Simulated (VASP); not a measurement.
# CsSnI3 (P4mm) in VASP: single point with PBEsol

Aim: the single point of CsSnI3 with PBEsol.

All numbers are computed with VASP 6.6.1; they aren't measurements. Logs are shortened: lines on timing, memory, paths and dates and some standing lists are left out, and cuts for length are marked.

### Step 1. The cell of the first run

It takes space group P4mm (No. 99, tetragonal). Conventional cell: a = 6.206 Å, b = 6.206 Å, c = 6.206 Å, α = 90.00°, β = 90.00°, γ = 90.00°. Within 5.6 Å of Cs (site symmetry 4mm) lie 12 I at 4.25 to 4.53 Å and 8 Sn at 5.26 to 5.49 Å. Sn (site symmetry 4mm) has 6 I at 3.10 Å within 4.1 Å. Within 4.6 Å of I (site symmetry 2mm) lie 2 Sn at 3.10 Å and 4 Cs at 4.25 to 4.53 Å and 8 I at 4.39 Å. Within 4.1 Å of I (site symmetry 4mm) lie 2 Sn at 3.10 Å.

### Step 2. Single point, PBEsol (-0.200) A along [1 1 0] and z)

Contents of INCAR:

```
PREC     = Accurate       # precision mode
ENCUT    = 520            # plane-wave cutoff, eV
EDIFF    = 1E-6           # SCF threshold, eV
ISMEAR   = 0              # smearing method
SIGMA    = 0.03           # smearing width, eV
LREAL    = F              # projectors in reciprocal space
LASPH    = T              # aspherical terms in the spheres
NELM     = 100            # most SCF steps
ALGO     = Normal         # electronic algorithm
ISIF     = 2              # what is computed and relaxed
LWAVE    = F              # write WAVECAR
LCHARG   = F              # write CHGCAR
GGA      = PS             # functional
NBANDS   = 30             # bands
```

Contents of KPOINTS:

```
regular mesh
0
Gamma
  6 6 6
```

Contents of POSCAR:

```
CsSnI3
1.0
    6.2057000000      0.0000000000      0.0000000000
    0.0000000000      6.2057000000      0.0000000000
    0.0000000000      0.0000000000      6.2057000000
Cs Sn I
1 1 3
Direct
    0.0000000000      0.0000000000     -0.0322284351
    0.5000000000      0.5000000000      0.5000000000
    0.0000000000      0.5000000000      0.5000000000
    0.5000000000      0.0000000000      0.5000000000
    0.5000000000      0.5000000000      0.0000000000
```

Potentials or basis: VASP PAW PBE potentials, release 64 (Cs_sv, Sn_d, I).

Run with:

```console
cat potpaw_PBE.64/Cs_sv/POTCAR potpaw_PBE.64/Sn_d/POTCAR potpaw_PBE.64/I/POTCAR > POTCAR
mpirun -np 1 vasp_std > vasp.out
```

OUTCAR:

```text
PREC = Accurate
   ENCUT = 520
   EDIFF = 1E-6
   ISMEAR = 0
   LREAL = F
   LASPH = T
   NELM = 100
   ISIF = 2
   GGA = PS

 ion  position               nearest neighbor table
   1  0.000  0.000  0.968-
   2  0.500  0.500  0.500-   3 3.10   4 3.10   5 3.10   5 3.10   4 3.10   3 3.10
   3  0.000  0.500  0.500-   2 3.10   2 3.10
   4  0.500  0.000  0.500-   2 3.10   2 3.10
   5  0.500  0.500  0.000-   2 3.10   2 3.10

  LATTYP: Found a simple cubic cell.
 ALAT       =     6.2057000000

  Lattice vectors:

 A1 = (   6.2057000000,   0.0000000000,   0.0000000000)
 A2 = (   0.0000000000,   6.2057000000,   0.0000000000)
 A3 = (   0.0000000000,   0.0000000000,   6.2057000000)

Analysis of symmetry for initial positions (statically):
=====================================================================
 Subroutine PRICEL returns:
 Original cell was already a primitive cell.

 Routine SETGRP: Setting up the symmetry group for a
 simple cubic supercell.

 Subroutine GETGRP returns: Found  8 space group operations
 (whereof  8 operations were pure point group operations)
 out of a pool of 48 trial point group operations.

The static configuration has the point symmetry C_4v.

Analysis of symmetry for dynamics (positions and initial velocities):
=====================================================================
 Subroutine PRICEL returns:
 Original cell was already a primitive cell.

 Routine SETGRP: Setting up the symmetry group for a
 simple cubic supercell.

 Subroutine GETGRP returns: Found  8 space group operations
 (whereof  8 operations were pure point group operations)
 out of a pool of 48 trial point group operations.

The dynamic configuration has the point symmetry C_4v.

 Subroutine INISYM returns: Found  8 space group operations
 (whereof  8 operations are pure point group operations),
 and found     1 'primitive' translations

----------------------------------------------------------------------------------------

                                     Primitive cell

  volume of cell :     238.9859

  direct lattice vectors                    reciprocal lattice vectors
     6.205700000  0.000000000  0.000000000     0.161142176  0.000000000  0.000000000
     0.000000000  6.205700000  0.000000000     0.000000000  0.161142176  0.000000000
     0.000000000  0.000000000  6.205700000     0.000000000  0.000000000  0.161142176

  length of vectors
     6.205700000  6.205700000  6.205700000     0.161142176  0.161142176  0.161142176

  position of ions in fractional coordinates (direct lattice)
     0.000000000  0.000000000  0.967771565
     0.500000000  0.500000000  0.500000000
     0.000000000  0.500000000  0.500000000
     0.500000000  0.000000000  0.500000000
     0.500000000  0.500000000  0.000000000

  ion indices of the primitive-cell ions
   primitive index   ion index
                 1           1
                 2           2
                 3           3
                 4           4
                 5           5

----------------------------------------------------------------------------------------

 KPOINTS: regular mesh

Automatic generation of k-mesh.
 Grid dimensions read from file:
 generate k-points for:    6    6    6

 Generating k-lattice:

  Cartesian coordinates                     Fractional coordinates (reciprocal lattice)
     0.026857029  0.000000000  0.000000000     0.166666667  0.000000000  0.000000000
     0.000000000  0.026857029  0.000000000     0.000000000  0.166666667  0.000000000
     0.000000000  0.000000000  0.026857029     0.000000000  0.000000000  0.166666667

  Length of vectors
     0.026857029  0.026857029  0.026857029

  Shift w.r.t. Gamma in fractional coordinates (k-lattice)
     0.000000000  0.000000000  0.000000000

 Subroutine IBZKPT returns following result:
 ===========================================

 Found     40 irreducible k-points:

 Following reciprocal coordinates:
            Coordinates               Weight
  0.000000  0.000000  0.000000      1.000000
  0.166667  0.000000  0.000000      4.000000
  0.000000  0.000000  0.166667      2.000000
  0.333333  0.000000  0.000000      4.000000
  0.000000  0.000000  0.333333      2.000000
  0.500000  0.000000  0.000000      2.000000
[... 16 lines left out ...]
  0.166667  0.166667  0.166667      8.000000
  0.333333  0.166667  0.166667     16.000000
 [... further k-points ...]
   k-points           NKPTS =     40   k-points in BZ     NKDIM =     40   number of bands    NBANDS=     30
   number of dos      NEDOS =    301   number of ions     NIONS =      5
   total plane-waves  NPLWV = 110592
   dimension x,y,z NGX =    48 NGY =   48 NGZ =   48
   dimension x,y,z NGXF=    96 NGYF=   96 NGZF=   96
   ions per type =               1   1   3
   NGX,Y,Z   is equivalent  to a cutoff of  12.86, 12.86, 12.86 a.u.
   NGXF,Y,Z  is equivalent  to a cutoff of  25.72, 25.72, 25.72 a.u.
 SYSTEM =  unknown system
   PREC   = accura    normal or accurate (medium, high low for compatibility)
   ISTART =      0    job   : 0-new  1-cont  2-samecut
   ICHARG =      2    charge: 1-file 2-atom 10-const
   ISPIN  =      1    spin polarized calculation?
   LNONCOLLINEAR =      F non collinear calculations
   LSORBIT =      F    spin-orbit coupling
   LASPH  =      T    aspherical Exc in radial PAW
   ENCUT  =  520.0 eV  38.22 Ry    6.18 a.u.  11.54 11.54 11.54*2*pi/ulx,y,z
   NELM   =    100;   NELMIN=  2; NELMDL= -5     # of ELM steps
   EDIFF  = 0.1E-05   stopping-criterion for ELM
   LREAL  =      F    real-space projection
   EDIFFG = 0.1E-04   stopping-criterion for IOM
   NSW    =      0    number of steps for IOM
   IBRION =     -1    ionic relax: 0-MD 1-quasi-New 2-CG
   NFREE  =      0    steps in history (QN), initial steepest desc. (CG)
   ISIF   =      2    stress and relaxation
   ISYM   =      2    0-nonsym 1-usesym 2-fastsym
   POTIM  = 0.5000    time-step for ionic-motion
   TEBEG  =    0.0;   TEEND  =   0.0 temperature during run
   PSTRESS=    0.0 pullay stress
   NELECT =      44.0000    total number of electrons
   NUPDOWN=      -1.0000    fix difference up-down
   EMIN   =  10.00;   EMAX   =-10.00  energy-range for DOS
   EFERMI =   0.00;   METHOD = LEGACY
   ISMEAR =     0;   SIGMA  =   0.03  broadening in eV -4-tet -1-fermi 0-gaus
   EFERMI_NEDOS =   21; number of points for ismear=-14 and -15
   IALGO  =     38    algorithm
   IMIX   =      4    mixing-type and parameters
     AMIX     =   0.40;   BMIX     =  1.00
     AMIX_MAG =   1.60;   BMIX_MAG =  1.00
  volume/ion in A,a.u.               =      47.80       322.55
  Fermi-wavevector in a.u.,A,eV,Ry     =   0.931326  1.759950 11.801253  0.867368
  Thomas-Fermi vector in A             =   2.057807
   LORBIT       =      0    0 simple, 1 ext, 2 COOP (PROOUT), +10 PAW based schemes
   GGA     = PS    functional components
   LHFCALC =     F    Hartree Fock is set to
   AEXX    =    0.0000 exact exchange contribution
   IVDW    =     0    specifies the selected vdW correction
   LEPSILON=     F    determine dielectric tensor
   LRPA    =     F    only Hartree local field effects (RPA)
 non-spin polarized calculation
 Gauss-broadening in eV      SIGMA  =   0.03
  energy-cutoff  :      520.00
  volume of cell :      238.99
 maximum number of plane-waves:      6488
 NGX is ok and might be reduce to    48

 number of electron      43.9999983 magnetization

 Free energy of the ion-electron system (eV)
  ---------------------------------------------------
  ext. energy  EPLUGINS =         0.00000000
  ---------------------------------------------------
  free energy    TOTEN  =       -15.06632214 eV

  energy without entropy =      -15.06632214  energy(sigma->0) =      -15.06632214

 E-fermi :   2.8943     XC(G=0):  -7.6854

 val. band max:        2.7708066591   @ k =   0.5000   0.5000   0.5000
 cond. band min:       3.0288282169   @ k =   0.5000   0.5000   0.5000
 fundamental gap:      0.2580215578
 Fermi energy:         2.8943349175

 k-point     1 :       0.0000    0.0000    0.0000
  band No.  band energies     occupation
      1     -19.4883      2.00000
      2     -19.2325      2.00000
      3     -19.2319      2.00000
      4     -19.2108      2.00000
      5     -19.2104      2.00000
      6     -19.2104      2.00000
[... 22 lines left out ...]
     29       7.4335      0.00000
     30       7.4371      0.00000

 k-point     2 :       0.1667    0.0000    0.0000
  band No.  band energies     occupation
      1     -19.4882      2.00000
      2     -19.2322      2.00000
      3     -19.2318      2.00000
      4     -19.2109      2.00000
      5     -19.2105      2.00000
      6     -19.2104      2.00000
[... 22 lines left out ...]
     29       6.4568      0.00000
     30       7.3762      0.00000

 k-point     3 :       0.0000    0.0000    0.1667
  band No.  band energies     occupation
      1     -19.4882      2.00000
      2     -19.2325      2.00000
      3     -19.2315      2.00000
      4     -19.2108      2.00000
      5     -19.2105      2.00000
      6     -19.2105      2.00000
[... 22 lines left out ...]
     29       6.4602      0.00000
     30       7.3715      0.00000

 k-point     4 :       0.3333    0.0000    0.0000
  band No.  band energies     occupation
      1     -19.4880      2.00000
      2     -19.2321      2.00000
      3     -19.2311      2.00000
      4     -19.2109      2.00000
      5     -19.2105      2.00000
      6     -19.2104      2.00000
[... 22 lines left out ...]
     29       6.9391      0.00000
     30       7.4188      0.00000

 k-point     5 :       0.0000    0.0000    0.3333
  band No.  band energies     occupation
      1     -19.4880      2.00000
      2     -19.2325      2.00000
      3     -19.2307      2.00000
      4     -19.2108      2.00000
      5     -19.2105      2.00000
      6     -19.2105      2.00000
[... 22 lines left out ...]
     29       6.9150      0.00000
     30       7.4257      0.00000
[... 526 lines left out ...]
     29       7.8334      0.00000
     30       7.8360      0.00000

 k-point    22 :       0.0000    0.5000    0.5000
  band No.  band energies     occupation
      1     -19.4875      2.00000
      2     -19.2315      2.00000
      3     -19.2296      2.00000
      4     -19.2110      2.00000
      5     -19.2107      2.00000
      6     -19.2106      2.00000
[... 22 lines left out ...]
     29       7.8528      0.00000
     30       7.9194      0.00000

 k-point    23 :       0.1667    0.1667    0.1667
  band No.  band energies     occupation
      1     -19.4880      2.00000
      2     -19.2318      2.00000
      3     -19.2313      2.00000
      4     -19.2109      2.00000
      5     -19.2105      2.00000
      6     -19.2105      2.00000
[... 22 lines left out ...]
     29       6.8896      0.00000
     30       6.9548      0.00000

 k-point    24 :       0.3333    0.1667    0.1667
  band No.  band energies     occupation
      1     -19.4878      2.00000
      2     -19.2315      2.00000
      3     -19.2308      2.00000
      4     -19.2110      2.00000
      5     -19.2106      2.00000
      6     -19.2105      2.00000
[... 22 lines left out ...]
     29       7.1525      0.00000
     30       7.4737      0.00000

 [... further k-points ...]

------------------------ aborting loop because EDIFF is reached ----------------------------------------

  FORCE on cell =-STRESS in cart. coord.  units (eV):
  Direction    XX          YY          ZZ          XY          YZ          ZX
  --------------------------------------------------------------------------------------
  -------------------------------------------------------------------------------------
  Total       -0.8102318     -0.8102318     -0.7898093      0.0000000     -0.0000000      0.0000000
  in kB       -5.4318473     -5.4318473     -5.2949332      0.0000000     -0.0000000      0.0000000
  external PRESSURE =      -5.3862093 kB  Pullay stress =       0.0000000 kB

 VOLUME and BASIS-vectors are now :
 -----------------------------------------------------------------------------
  energy-cutoff  :      520.00
  volume of cell :      238.99
      direct lattice vectors                 reciprocal lattice vectors
     6.205700000  0.000000000  0.000000000     0.161142176  0.000000000  0.000000000
     0.000000000  6.205700000  0.000000000     0.000000000  0.161142176  0.000000000
     0.000000000  0.000000000  6.205700000     0.000000000  0.000000000  0.161142176

 POSITION                                       TOTAL-FORCE (eV/Angst)
 -----------------------------------------------------------------------------------
      0.00000      0.00000      6.00570         0.000000      0.000000     -0.003283
      3.10285      3.10285      3.10285         0.000000     -0.000000     -0.008300
      0.00000      3.10285      3.10285        -0.000000      0.000000      0.012100
      3.10285      0.00000      3.10285         0.000000      0.000000      0.012100
      3.10285      3.10285      0.00000         0.000000      0.000000     -0.012617
 -----------------------------------------------------------------------------------
    total drift:                                0.000000     -0.000000     -0.000077

  FREE ENERGIE OF THE ION-ELECTRON SYSTEM (eV)
  ---------------------------------------------------
  free  energy   TOTEN  =       -15.0663221403 eV

  energy  without entropy=      -15.0663221403  energy(sigma->0) =      -15.06632214
```

Wall time 7 min (1 thread of Intel Xeon 8259CL, shared host); peak memory 0.51 GiB.

What came out:

- Free energy: -15.0663 eV
- Pressure: -0.5 GPa
- Largest force: 0.013 eV/Å
- Band gap on the k mesh: 0.26 eV

Forces in eV/Å, atoms in the order of the input:
```
Cs   0.000  0.000 -0.003
Sn   0.000  0.000 -0.008
I    0.000  0.000  0.012
I    0.000  0.000  0.012
I    0.000  0.000 -0.013
```

Levels at points of the mesh, in eV from the valence-band top:
| k point | band 18 | band 19 | band 20 | band 21 | band 22 | band 23 | band 24 | band 25 | band 26 | band 27 |
| --- | --- | --- | --- | --- | --- | --- | --- | --- | --- | --- |
| (0.00, 0.00, 0.00) | -2.34 | -2.34 | -2.18 | -2.18 | -2.18 | 2.07 | 3.05 | 3.05 | 3.35 | 3.38 |
| (0.50, 0.00, 0.00) | -2.60 | -2.50 | -2.30 | -2.30 | -1.58 | 1.05 | 3.64 | 3.79 | 4.17 | 4.19 |
| (0.00, 0.00, 0.50) | -2.58 | -2.51 | -2.31 | -2.31 | -1.57 | 1.05 | 3.66 | 3.81 | 4.03 | 4.23 |
| (0.50, 0.50, 0.00) | -2.66 | -2.66 | -2.54 | -1.76 | -0.78 | 0.72 | 0.72 | 3.93 | 4.15 | 4.33 |
| (0.00, 0.50, 0.50) | -2.67 | -2.65 | -2.53 | -1.75 | -0.78 | 0.72 | 0.72 | 3.93 | 4.14 | 4.29 |
| (0.50, 0.50, 0.50) | -2.52 | -1.74 | -1.73 | -1.73 | 0.00 | 0.26 | 0.26 | 0.26 | 2.91 | 3.96 |

Caveat: the cell differs from its parent crystal (-0.200) A along [1 1 0] and z); semilocal functionals underestimate gaps, and a narrow one can read as zero; the PAW data sets were made with another functional, which shifts forces and pressure a little; spin-orbit coupling is left out, which moves the levels of the heavy elements.
